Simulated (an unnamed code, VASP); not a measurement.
# One calculation of NaTlS2, two programs

The input INCAR:

```
SYSTEM = NaTlS2
PREC = Accurate ; ENCUT = 520
EDIFF = 1E-7 ; ISMEAR = -1
SIGMA = 0.02 ; LREAL = .FALSE.
LASPH = .TRUE. ; NELM = 100
ALGO = Normal ; ISIF = 2
LWAVE = .FALSE. ; LCHARG = .FALSE.
GGA = PS ; NBANDS = 24
```

File KPOINTS:

```
regular mesh
0
G
  6 6 6
  0 0 0
```

The input POSCAR:

```
NaTlS2
1.0
    2.1096216250      1.2179906131      7.3698459971
   -2.1096216250      1.2179906131      7.3698459971
    0.0000000000     -2.4359812262      7.3698459971
Na Tl S
1 1 2
Direct
    1.0034003995      0.0034003995      0.0034003995
    0.4899771004      0.4899771004      0.4899771004
    0.3819097442      0.3819097442      0.3819097442
    0.8747127559      0.8747127559      0.8747127559
```

Input for the unnamed code:

```yaml
crystal:
  lattice:
    - [2.109621625, 1.2179906131, 7.3698459971]
    - [-2.109621625, 1.2179906131, 7.3698459971]
    - [0.0, -2.4359812262, 7.3698459971]
  atoms:
    - { symbol: Na, position: [1.0034003995, 0.0034003995, 0.0034003995] }
    - { symbol: Tl, position: [0.4899771004, 0.4899771004, 0.4899771004] }
    - { symbol: S, position: [0.3819097442, 0.3819097442, 0.3819097442] }
    - { symbol: S, position: [0.8747127559, 0.8747127559, 0.8747127559] }
kpoints:
  mp_grid: { grid: [6, 6, 6] }
hamiltonian:
  xc: pbesol
scf:
  occupations: { method: fermi_dirac, width: 0.02 }
  n_extra_bands: 5
output:
  forces: true
  stress: true
  eigenvalues: true
```

Alike in both runs: task single point; functional PBEsol; k mesh 6 × 6 × 6; occupations fermi-dirac, width 0.02 eV; no spin polarisation.

|  | VASP | unnamed code |
| --- | --- | --- |
| version | VASP 6.6.1 | unnamed code |
| potentials or method | VASP PAW PBE potentials, release 64 (Na_pv, Tl_d, S) | plane waves, PAW |
| plane-wave cutoff (eV) | 520 | 420 |
| valence electrons in the cell | 32 | 34 |

VASP gave:

```
pressure (GPa)                                                : -0.4
traceless stress, the component that is largest in VASP (GPa) : 0.10
rms of the force components (eV/Å)                            : 0.038
```

Problem. Which values does the unnamed code return?

Solution. Pressure (GPa): -0.4; traceless stress, the component that is largest in VASP (GPa): 0.16; rms of the force components (eV/Å): 0.043.

VASP's potentials were made for PBE, not for PBEsol. Atom by atom the forces differ by 0.013 eV/Å (rms over components). With one functional, cell and mesh, what is left measures potentials, basis and numerics. VASP's potentials hold 32 valence electrons a cell and the unnamed code's 34, so a difference there can come from the potentials and not from the codes.

Neither program's run includes spin-orbit coupling.

Time and hardware:

|  | unnamed code | VASP |
| --- | --- | --- |
| wall time | 2.3 s | not given |
| run on | 4 threads | 1 core |
| processor | Arm Neoverse V1 | Intel Xeon Platinum 8559C (Emerald Rapids) |
| launch command | `dft run input.yaml --threads 4 --pin off --max-ram 3686MiB --backend cpu --events-out ev --progress --plain --runs-dir out` | `mpirun -np 1 vasp_std > vasp.out` |

Each run was timed once on a host shared with other jobs, which can slow it. A run may also have computed things that aren't shown. The unnamed code was a development build.
